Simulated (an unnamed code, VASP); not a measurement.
## BP in VASP and in the unnamed code

Contents of INCAR:

```
PREC     = Accurate       # precision mode
ENCUT    = 420            # plane-wave cutoff, eV
EDIFF    = 1E-6           # SCF threshold, eV
ISMEAR   = 0              # smearing method
SIGMA    = 0.02           # smearing width, eV
LREAL    = F              # projectors in reciprocal space
LASPH    = T              # aspherical terms in the spheres
NELM     = 120            # most SCF steps
ALGO     = Normal         # electronic algorithm
ISIF     = 2              # what is computed and relaxed
LWAVE    = F              # write WAVECAR
LCHARG   = F              # write CHGCAR
LDIPOL   = T            
IDIPOL   = 3            
DIPOL    = 0.5 0.5 0.500
GGA      = CA             # functional
NBANDS   = 11             # bands
GGA_COMPAT= F            
NELMDL   = -8
```

The input KPOINTS:

```
Automatic mesh
0
Gamma
  12 12 1
```

The input POSCAR:

```
BP
1.0
    2.9410000000      0.0000000000      0.0000000000
   -1.4705000000      2.5469807125      0.0000000000
    0.0000000000      0.0000000000     28.0000000000
B P
1 1
Direct
    0.3333333333      0.6666666667      0.5000000000
    0.6666666667      0.3333333333      0.5000000000
```

Input for the unnamed code:

```yaml
crystal:
  lattice:
    - [2.941, 0.0, 0.0]
    - [-1.4705, 2.5469807125, 0.0]
    - [0.0, 0.0, 28.0]
  atoms:
    - { symbol: B, position: [0.3333333333, 0.6666666667, 0.5] }
    - { symbol: P, position: [0.6666666667, 0.3333333333, 0.5] }
  periodic: [true, true, false]
basis:
  ecutwfc: 420
kpoints:
  mp_grid: { grid: [12, 12, 1] }
hamiltonian:
  xc: lda
scf:
  occupations: { method: gaussian, width: 0.02 }
output:
  forces: true
  stress: true
  eigenvalues: true
```

Alike in both runs: task single point; functional LDA; k mesh 12 × 12 × 1; occupations gaussian, width 0.02 eV; no spin polarisation.

|  | VASP | unnamed code |
| --- | --- | --- |
| version | VASP 6.6.1 | unnamed code |
| potentials or method | VASP PAW LDA potentials, release 64 (B, P), cutoff 420 eV | scalar-relativistic, plane waves, PAW |
| valence electrons in the cell | 8 | 8 |

The unnamed code gave:

| Property | Result |
| --- | --- |
| gap on the k mesh at the Fermi level (eV) | 0.46 |
| least direct gap on the mesh (eV) | 0.46 |

What did VASP give for the same quantities?

gap on the k mesh at the Fermi level (eV): 0.47; least direct gap on the mesh (eV): 0.47.

LDA's correlation is that of Perdew and Zunger in VASP and of Perdew and Wang (1992) in the unnamed code.

Time and hardware:

- unnamed code: 3.8 s of wall time on 1 thread of an Intel Xeon Platinum 8375C (Ice Lake), started by `dft run input.yaml --threads 1 --pin off --max-ram 3072MiB --backend cpu --events-out ev --progress --plain --runs-dir out`.

Each run was timed once on a host shared with other jobs, which can slow it. A time includes anything else that the run computed. The unnamed code was a development build. These times show the scale of the cost.
